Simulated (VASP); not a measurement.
# LaRh15O24 (a cell with a defect): electric field gradients with PBE

LaRh15O24 (a cell with a defect):

```xyz
40
Lattice="-5.1432 -2.9694 4.6292 5.1432 -2.9694 4.6292 0.0000 5.9389 4.6292" Properties=species:S:1:pos:R:3 pbc="T T T"
La    0.0000    0.0000   11.7930
Rh    0.0000    2.9694    7.1639
Rh    2.5716   -1.4847    7.1639
Rh   -2.5716   -1.4847    7.1639
Rh    0.0000    0.0000    9.0382
Rh    0.0000    2.9694    4.4090
Rh    2.5716   -1.4847    4.4090
Rh   -2.5716   -1.4847    4.4090
Rh    0.0000    0.0000    2.0945
Rh    0.0000   -2.9694    6.7236
Rh   -2.5716    1.4847    6.7236
Rh    2.5716    1.4847    6.7236
Rh    0.0000    0.0000    4.8493
Rh    0.0000   -2.9694    9.4785
Rh   -2.5716    1.4847    9.4785
Rh    2.5716    1.4847    9.4785
O    -1.0293   -1.4847    5.7865
O     4.1139   -1.4847    5.7865
O     1.5423    2.9694    5.7865
O     1.5423    0.0000   10.4156
O     1.8005   -0.1491    5.7865
O    -3.3428   -0.1491    5.7865
O    -0.7711    1.3357   10.4156
O    -0.7711    4.3051    5.7865
O    -0.7711    1.6338    5.7865
O    -0.7711   -1.3357   10.4156
O    -3.3428   -2.8204    5.7865
O     1.8005   -2.8204    5.7865
O     1.0293    1.4847    8.1010
O    -4.1139    1.4847    8.1010
O    -1.5423   -2.9694    8.1010
O    -1.5423    0.0000    3.4719
O    -1.8005    0.1491    8.1010
O     3.3428    0.1491    8.1010
O     0.7711   -1.3357    3.4719
O     0.7711   -4.3051    8.1010
O     0.7711   -1.6338    8.1010
O     0.7711    1.3357    3.4719
O     3.3428    2.8204    8.1010
O    -1.8005    2.8204    8.1010
```

| Item | Value |
| --- | --- |
| Program | VASP 6.6.1 |
| Task | electric field gradients |
| Functional | PBE |
| Potentials or basis | VASP PAW PBE potentials, release 64 (La, Rh_pv, O) |
| Cutoff | 520 eV |
| k mesh | 3 × 3 × 3 |
| Occupations | fermi-dirac, width 0.01 eV |
| Spin | no spin polarisation |
| Dipole correction | no |
| Further INCAR settings | LREAL = Auto; ALGO = Fast; EDIFF = 1e-08; NBANDS = 216 |

The pressure is 17.1 GPa and the largest force is 5.894 eV/Å. The band gap on the k mesh is 0.61 eV and the largest electric field gradient by atom is La -25.5; Rh +2.5, +9.8, -6.5, +1.5, -13.9, +1.7, -23.2 (each value once); O -52.9, -53.0, -53.4, -96.4, -54.8, +63.7, -52.0 (each value once) V/Å².

Forces in eV/Å, atoms in the order of the input:
```
La   0.000  0.000  4.878
Rh   0.019  0.005  0.169
Rh  -0.005 -0.019  0.169
Rh  -0.014  0.014  0.169
Rh   0.000  0.000 -0.652
Rh   0.096 -0.463 -0.019
Rh  -0.449  0.148 -0.019
Rh   0.353  0.314 -0.019
Rh   0.000  0.000 -0.056
Rh  -0.013  0.274 -0.296
Rh   0.244 -0.126 -0.296
Rh  -0.231 -0.148 -0.296
Rh   0.000  0.000  0.112
Rh  -0.175  0.481 -0.207
Rh   0.504 -0.089 -0.207
Rh  -0.329 -0.392 -0.207
O    0.056 -0.039 -0.014
O    0.084 -0.036 -0.029
O    0.076  0.011  0.007
O    4.509  0.361 -3.778
O    0.006  0.068 -0.014
O   -0.048  0.060  0.007
O   -2.567  3.725 -3.778
O   -0.011  0.091 -0.029
O   -0.062 -0.029 -0.014
O   -1.942 -4.086 -3.778
O   -0.073 -0.055 -0.029
O   -0.028 -0.072  0.007
O   -0.089 -0.017  0.066
O    2.892 -4.366  2.686
O    0.001 -0.098 -0.016
O   -0.065 -0.003  0.004
O    0.059 -0.069  0.066
O    0.084  0.050 -0.016
O    0.035 -0.054  0.004
O    2.335  4.687  2.686
O    0.030  0.085  0.066
O    0.030  0.058  0.004
O   -5.227 -0.322  2.686
O   -0.085  0.048 -0.016
```

Stress tensor (GPa, compression positive):
```
17.04  0.00  0.00
 0.00 17.04  0.00
 0.00  0.00 17.26
```

Levels at points of the mesh, in eV from the valence-band top:
| k point | band 187 | band 188 | band 189 | band 190 | band 191 | band 192 | band 193 | band 194 |
| --- | --- | --- | --- | --- | --- | --- | --- | --- |
| (0.00, 0.00, 0.00) | -0.28 | -0.20 | -0.20 | 0.00 | 0.61 | 0.61 | 0.64 | 0.89 |

Electric field gradients, principal values (V/Å²):
| atom | least | middle | greatest (by size) |
| --- | --- | --- | --- |
| 1 La | 12.742 | 12.742 | -25.484 |
| 2 Rh | -0.672 | -1.858 | 2.530 |
| 3 Rh | -0.672 | -1.858 | 2.530 |
| 4 Rh | -0.672 | -1.858 | 2.530 |
| 5 Rh | -4.877 | -4.877 | 9.755 |
| 6 Rh | 1.944 | 4.553 | -6.497 |
| 7 Rh | 1.944 | 4.553 | -6.497 |
| 8 Rh | 1.944 | 4.553 | -6.497 |
| 9 Rh | -0.750 | -0.750 | 1.500 |
| 10 Rh | 5.230 | 8.665 | -13.895 |
| 11 Rh | 5.230 | 8.665 | -13.895 |
| 12 Rh | 5.230 | 8.665 | -13.895 |
| 13 Rh | -0.873 | -0.873 | 1.747 |
| 14 Rh | 5.872 | 17.312 | -23.185 |
| 15 Rh | 5.872 | 17.312 | -23.185 |
| 16 Rh | 5.872 | 17.312 | -23.185 |
| 17 O | 19.650 | 33.285 | -52.935 |
| 18 O | 18.790 | 34.221 | -53.012 |
| 19 O | 20.149 | 33.232 | -53.382 |
| 20 O | 21.678 | 74.687 | -96.365 |
| 21 O | 19.650 | 33.285 | -52.935 |
| 22 O | 20.149 | 33.232 | -53.382 |
| 23 O | 21.678 | 74.687 | -96.365 |
| 24 O | 18.790 | 34.221 | -53.012 |
| 25 O | 19.650 | 33.285 | -52.935 |
| 26 O | 21.678 | 74.687 | -96.365 |
| 27 O | 18.790 | 34.221 | -53.012 |
| 28 O | 20.149 | 33.232 | -53.382 |
| 29 O | 19.838 | 35.006 | -54.844 |
| 30 O | -1.587 | -62.118 | 63.705 |
| 31 O | 18.233 | 33.772 | -52.005 |
| 32 O | 19.633 | 33.351 | -52.984 |
| 33 O | 19.838 | 35.006 | -54.844 |
| 34 O | 18.233 | 33.772 | -52.005 |
| 35 O | 19.633 | 33.351 | -52.984 |
| 36 O | -1.587 | -62.118 | 63.705 |
| 37 O | 19.838 | 35.006 | -54.844 |
| 38 O | 19.633 | 33.351 | -52.984 |
| 39 O | -1.587 | -62.118 | 63.705 |
| 40 O | 18.233 | 33.772 | -52.005 |

Run time: 43 min on 1 thread of Intel(R) Xeon(R) 6975P-C (Granite Rapids) (shared host), peak memory 0.64 GiB.

Caveat: without QUAD_EFG the Cq values of the log hold for a quadrupole moment of 1 mb, not for the nuclei; spin-orbit coupling is left out, which moves the levels of the heavy elements.
